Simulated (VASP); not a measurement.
A run of VASP 6.6.1 is set up as follows.

File INCAR:

```
PREC = Accurate
ENCUT = 600
EDIFF = 1E-6
ISMEAR = -1
SIGMA = 0.05
LREAL = F
LASPH = T
NELM = 120
ALGO = Normal
ISIF = 2
LWAVE = F
LCHARG = F
GGA = PS
NBANDS = 24
GGA_COMPAT = F
```

The input KPOINTS:

```
regular mesh
0
Gamma
  12 12 7
```

Contents of POSCAR:

```
ZrC
1.0
    3.1825981490      0.0000000000      0.0000000000
   -1.5912990745      2.7562108471      0.0000000000
    0.0000000000      0.0000000000      4.8878571959
C Zr
2 2
Direct
    0.0000000000      0.0000000000      0.0000000000
    0.0000000000      0.0000000000      0.5000000000
    0.3333333333      0.6666666667      0.2500000000
    0.6666666667      0.3333333333      0.7500000000
```

Potentials or basis: VASP PAW PBE potentials, release 64 (C, Zr_sv).

Run with:

```console
$ cat potpaw_PBE.64/C/POTCAR potpaw_PBE.64/Zr_sv/POTCAR > POTCAR
$ mpirun -np 1 vasp_std > vasp.out
```

Question: Estimate the band gap on the k mesh.

Answer: Zero (bands 16 and 17 overlap by 1.50 eV).

Question: Predict the pressure.

Answer: 56.5 GPa.

Caveat: the cell stands under pressure; the PAW data sets were made with another functional, which shifts forces and pressure a little.

Cost: the PBEsol single point behind this (4 atoms in its input) took 2.6 min on one MPI rank of Intel Xeon 8259CL. The host was shared with other jobs, which can slow a run.
